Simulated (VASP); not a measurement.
# Cs (Pm-3n) in VASP: a series of runs

The runs below take Cs through single point, relaxation of cell and atoms, with revPBE.

Everything below comes from runs of VASP 6.6.1. Logs are shortened: lines on timing, memory, paths and dates and some standing lists are left out, and cuts for length are marked.

## 1. The cell of the first run

It takes space group Pm-3n (No. 223, cubic). Conventional cell: a = 10.135 Å, b = 10.135 Å, c = 10.135 Å, α = 90.00°, β = 90.00°, γ = 90.00°.

## 2. Single point, revPBE

Input file INCAR:

```
SYSTEM = Cs
ALGO = Normal ; EDIFF = 1E-6
ENCUT = 520 ; GGA = RE
ISIF = 2 ; ISMEAR = -1
LASPH = .True. ; LCHARG = .False.
LREAL = .False. ; LWAVE = .False.
NBANDS = 46 ; NELM = 80
PREC = Accurate ; SIGMA = 0.1
```

Input file KPOINTS:

```
k-points
0
Gamma
  3 3 3
  0 0 0
```

Input file POSCAR:

```
Cs
1.0
   10.1351886742      0.0000000000      0.0000000000
    0.0000000000     10.1351886742      0.0000000000
    0.0000000000      0.0000000000     10.1351886742
Cs
8
Direct
    0.0000000000      1.0000000000      1.0000000000
    0.5000000000      0.5000000000      0.5000000000
    0.2500000000      1.0000000000      0.5000000000
    0.7500000000      1.0000000000      0.5000000000
    0.5000000000      0.2500000000      0.0000000000
    0.5000000000      0.7500000000      1.0000000000
    0.0000000000      0.5000000000      0.2500000000
    0.0000000000      0.5000000000      0.7500000000
```

Potentials or basis: VASP PAW PBE potentials, release 64 (Cs_sv).

Launch:

```
cat potpaw_PBE.64/Cs_sv/POTCAR > POTCAR
mpirun -np 1 vasp_std > vasp.out
```

OUTCAR:

```text
SYSTEM = Cs
   EDIFF = 1E-6
   ENCUT = 520
   GGA = RE
   ISIF = 2
   ISMEAR = -1
   LASPH = .True.
   LREAL = .False.
   NELM = 80
   PREC = Accurate

 ion  position               nearest neighbor table
   1  0.000  0.000  0.000-
   2  0.500  0.500  0.500-
   3  0.250  0.000  0.500-
   4  0.750  0.000  0.500-
   5  0.500  0.250  0.000-
   6  0.500  0.750  0.000-
   7  0.000  0.500  0.250-
   8  0.000  0.500  0.750-

  LATTYP: Found a simple cubic cell.
 ALAT       =    10.1351886742

  Lattice vectors:

 A1 = (  10.1351886742,   0.0000000000,   0.0000000000)
 A2 = (   0.0000000000,  10.1351886742,   0.0000000000)
 A3 = (   0.0000000000,   0.0000000000,  10.1351886742)

Analysis of symmetry for initial positions (statically):
=====================================================================
 Subroutine PRICEL returns:
 Original cell was already a primitive cell.

 Routine SETGRP: Setting up the symmetry group for a
 simple cubic supercell.

 Subroutine GETGRP returns: Found 48 space group operations
 (whereof 24 operations were pure point group operations)
 out of a pool of 48 trial point group operations.

The static configuration has the point symmetry T_h .
 The point group associated with its full space group is O_h .

Analysis of symmetry for dynamics (positions and initial velocities):
=====================================================================
 Subroutine PRICEL returns:
 Original cell was already a primitive cell.

 Routine SETGRP: Setting up the symmetry group for a
 simple cubic supercell.

 Subroutine GETGRP returns: Found 48 space group operations
 (whereof 24 operations were pure point group operations)
 out of a pool of 48 trial point group operations.

The dynamic configuration has the point symmetry T_h .
 The point group associated with its full space group is O_h .

 Subroutine INISYM returns: Found 48 space group operations
 (whereof 24 operations are pure point group operations),
 and found     1 'primitive' translations

----------------------------------------------------------------------------------------

                                     Primitive cell

  volume of cell :    1041.1074

  direct lattice vectors                    reciprocal lattice vectors
    10.135188674  0.000000000  0.000000000     0.098666145  0.000000000  0.000000000
     0.000000000 10.135188674  0.000000000     0.000000000  0.098666145  0.000000000
     0.000000000  0.000000000 10.135188674     0.000000000  0.000000000  0.098666145

  length of vectors
    10.135188674 10.135188674 10.135188674     0.098666145  0.098666145  0.098666145

  position of ions in fractional coordinates (direct lattice)
     0.000000000  0.000000000  0.000000000
     0.500000000  0.500000000  0.500000000
     0.250000000  0.000000000  0.500000000
     0.750000000  0.000000000  0.500000000
     0.500000000  0.250000000  0.000000000
     0.500000000  0.750000000  0.000000000
     0.000000000  0.500000000  0.250000000
     0.000000000  0.500000000  0.750000000

  ion indices of the primitive-cell ions
   primitive index   ion index
                 1           1
                 2           2
                 3           3
                 4           4
                 5           5
                 6           6
                 7           7
                 8           8

----------------------------------------------------------------------------------------

 KPOINTS: k-points

Automatic generation of k-mesh.
 Grid dimensions read from file:
 generate k-points for:    3    3    3

 Generating k-lattice:

  Cartesian coordinates                     Fractional coordinates (reciprocal lattice)
     0.032888715  0.000000000  0.000000000     0.333333333  0.000000000  0.000000000
     0.000000000  0.032888715  0.000000000     0.000000000  0.333333333  0.000000000
     0.000000000  0.000000000  0.032888715     0.000000000  0.000000000  0.333333333

  Length of vectors
     0.032888715  0.032888715  0.032888715

  Shift w.r.t. Gamma in fractional coordinates (k-lattice)
     0.000000000  0.000000000  0.000000000

 Subroutine IBZKPT returns following result:
 ===========================================

 Found      4 irreducible k-points:

 Following reciprocal coordinates:
            Coordinates               Weight
  0.000000  0.000000  0.000000      1.000000
  0.333333  0.000000  0.000000      6.000000
  0.333333  0.333333  0.000000     12.000000
  0.333333  0.333333  0.333333      8.000000
   k-points           NKPTS =      4   k-points in BZ     NKDIM =      4   number of bands    NBANDS=     46
   number of dos      NEDOS =    301   number of ions     NIONS =      8
   total plane-waves  NPLWV = 512000
   dimension x,y,z NGX =    80 NGY =   80 NGZ =   80
   dimension x,y,z NGXF=   160 NGYF=  160 NGZF=  160
   ions per type =               8
   NGX,Y,Z   is equivalent  to a cutoff of  13.12, 13.12, 13.12 a.u.
   NGXF,Y,Z  is equivalent  to a cutoff of  26.24, 26.24, 26.24 a.u.
 SYSTEM =  Cs
   PREC   = accura    normal or accurate (medium, high low for compatibility)
   ISTART =      0    job   : 0-new  1-cont  2-samecut
   ICHARG =      2    charge: 1-file 2-atom 10-const
   ISPIN  =      1    spin polarized calculation?
   LNONCOLLINEAR =      F non collinear calculations
   LSORBIT =      F    spin-orbit coupling
   LASPH  =      T    aspherical Exc in radial PAW
   ENCUT  =  520.0 eV  38.22 Ry    6.18 a.u.  18.84 18.84 18.84*2*pi/ulx,y,z
   NELM   =     80;   NELMIN=  2; NELMDL= -5     # of ELM steps
   EDIFF  = 0.1E-05   stopping-criterion for ELM
   LREAL  =      F    real-space projection
   EDIFFG = 0.1E-04   stopping-criterion for IOM
   NSW    =      0    number of steps for IOM
   IBRION =     -1    ionic relax: 0-MD 1-quasi-New 2-CG
   NFREE  =      0    steps in history (QN), initial steepest desc. (CG)
   ISIF   =      2    stress and relaxation
   ISYM   =      2    0-nonsym 1-usesym 2-fastsym
   POTIM  = 0.5000    time-step for ionic-motion
   TEBEG  =    0.0;   TEEND  =   0.0 temperature during run
   PSTRESS=    0.0 pullay stress
   NELECT =      72.0000    total number of electrons
   NUPDOWN=      -1.0000    fix difference up-down
   EMIN   =  10.00;   EMAX   =-10.00  energy-range for DOS
   EFERMI =   0.00;   METHOD = LEGACY
   ISMEAR =    -1;   SIGMA  =   0.10  broadening in eV -4-tet -1-fermi 0-gaus
   EFERMI_NEDOS =   21; number of points for ismear=-14 and -15
   IALGO  =     38    algorithm
   IMIX   =      4    mixing-type and parameters
     AMIX     =   0.40;   BMIX     =  1.00
     AMIX_MAG =   1.60;   BMIX_MAG =  1.00
  volume/ion in A,a.u.               =     130.14       878.22
  Fermi-wavevector in a.u.,A,eV,Ry     =   0.671976  1.269851  6.143736  0.451552
  Thomas-Fermi vector in A             =   1.747957
   LORBIT       =      0    0 simple, 1 ext, 2 COOP (PROOUT), +10 PAW based schemes
   GGA     = RE    functional components
   LHFCALC =     F    Hartree Fock is set to
   AEXX    =    0.0000 exact exchange contribution
   IVDW    =     0    specifies the selected vdW correction
   LEPSILON=     F    determine dielectric tensor
   LRPA    =     F    only Hartree local field effects (RPA)
 non-spin polarized calculation
  energy-cutoff  :      520.00
  volume of cell :     1041.11
 maximum number of plane-waves:     28113
 NGX is ok and might be reduce to    80

 number of electron      72.0000012 magnetization

 Free energy of the ion-electron system (eV)
  ---------------------------------------------------
  ext. energy  EPLUGINS =         0.00000000
  ---------------------------------------------------
  free energy    TOTEN  =        -6.11194316 eV

  energy without entropy =       -5.76678196  energy(sigma->0) =       -5.93936256

 E-fermi :   0.2923     XC(G=0):  -4.9924

 val. band max:        0.2256011025   @ k =   0.0000   0.0000   0.0000
 cond. band min:       0.3374538801   @ k =   0.3333   0.3333   0.3333
 fundamental gap:      0.1118527776
 Fermi energy:         0.2922885230

 k-point     1 :       0.0000    0.0000    0.0000
  band No.  band energies     occupation
      1     -23.7136      2.00000
      2     -23.7119      2.00000
      3     -23.7119      2.00000
      4     -23.7091      2.00000
      5     -23.7082      2.00000
      6     -23.7067      2.00000
[... 38 lines left out ...]
     45       1.2129      0.00020
     46       1.3407      0.00006

 k-point     2 :       0.3333    0.0000    0.0000
  band No.  band energies     occupation
      1     -23.7130      2.00000
      2     -23.7122      2.00000
      3     -23.7109      2.00000
      4     -23.7092      2.00000
      5     -23.7084      2.00000
      6     -23.7078      2.00000
[... 38 lines left out ...]
     45       1.3427      0.00005
     46       1.3427      0.00005

 k-point     3 :       0.3333    0.3333    0.0000
  band No.  band energies     occupation
      1     -23.7124      2.00000
      2     -23.7114      2.00000
      3     -23.7107      2.00000
      4     -23.7092      2.00000
      5     -23.7086      2.00000
      6     -23.7081      2.00000
[... 38 lines left out ...]
     45       1.3024      0.00008
     46       1.4054      0.00003

 k-point     4 :       0.3333    0.3333    0.3333
  band No.  band energies     occupation
      1     -23.7114      2.00000
      2     -23.7108      2.00000
      3     -23.7108      2.00000
      4     -23.7092      2.00000
      5     -23.7087      2.00000
      6     -23.7081      2.00000
[... 38 lines left out ...]
     45       1.4740      0.00001
     46       1.5897      0.00000

------------------------ aborting loop because EDIFF is reached ----------------------------------------

  FORCE on cell =-STRESS in cart. coord.  units (eV):
  Direction    XX          YY          ZZ          XY          YZ          ZX
  --------------------------------------------------------------------------------------
  -------------------------------------------------------------------------------------
  Total        0.0133351      0.0133351      0.0133351     -0.0000000      0.0000000      0.0000000
  in kB        0.0205216      0.0205216      0.0205216     -0.0000000      0.0000000      0.0000000
  external PRESSURE =       0.0205216 kB  Pullay stress =       0.0000000 kB

 VOLUME and BASIS-vectors are now :
 -----------------------------------------------------------------------------
  energy-cutoff  :      520.00
  volume of cell :     1041.11
      direct lattice vectors                 reciprocal lattice vectors
    10.135188674  0.000000000  0.000000000     0.098666145  0.000000000  0.000000000
     0.000000000 10.135188674  0.000000000     0.000000000  0.098666145  0.000000000
     0.000000000  0.000000000 10.135188674     0.000000000  0.000000000  0.098666145

 POSITION                                       TOTAL-FORCE (eV/Angst)
 -----------------------------------------------------------------------------------
      0.00000      0.00000      0.00000        -0.000000      0.000000     -0.000000
      5.06759      5.06759      5.06759        -0.000000      0.000000     -0.000000
      2.53380      0.00000      5.06759        -0.000000      0.000000     -0.000000
      7.60139      0.00000      5.06759         0.000000     -0.000000      0.000000
      5.06759      2.53380      0.00000         0.000000      0.000000     -0.000000
      5.06759      7.60139      0.00000         0.000000     -0.000000      0.000000
      0.00000      5.06759      2.53380         0.000000      0.000000      0.000000
      0.00000      5.06759      7.60139        -0.000000     -0.000000     -0.000000
 -----------------------------------------------------------------------------------
    total drift:                                0.000000     -0.000000      0.000000

  FREE ENERGIE OF THE ION-ELECTRON SYSTEM (eV)
  ---------------------------------------------------
  free  energy   TOTEN  =        -6.1119431583 eV

  energy  without entropy=       -5.7667819642  energy(sigma->0) =       -5.93936256
```

Wall time 100 s (1 thread of AMD EPYC 9R45 (Zen 5), shared host); peak memory 0.91 GiB.

Results:

* Free energy: -6.1119 eV
* Pressure: 0.0 GPa
* Band gap on the k mesh: zero (bands 36 and 37 overlap by 0.02 eV)

Caveat: the PAW data sets were made with another functional, which shifts forces and pressure a little; spin-orbit coupling is left out, which moves the levels of the heavy elements.

(Part 1 of 2 ends here.)

The gap in the log of VASP goes by the Fermi energy; the results here count the filled bands.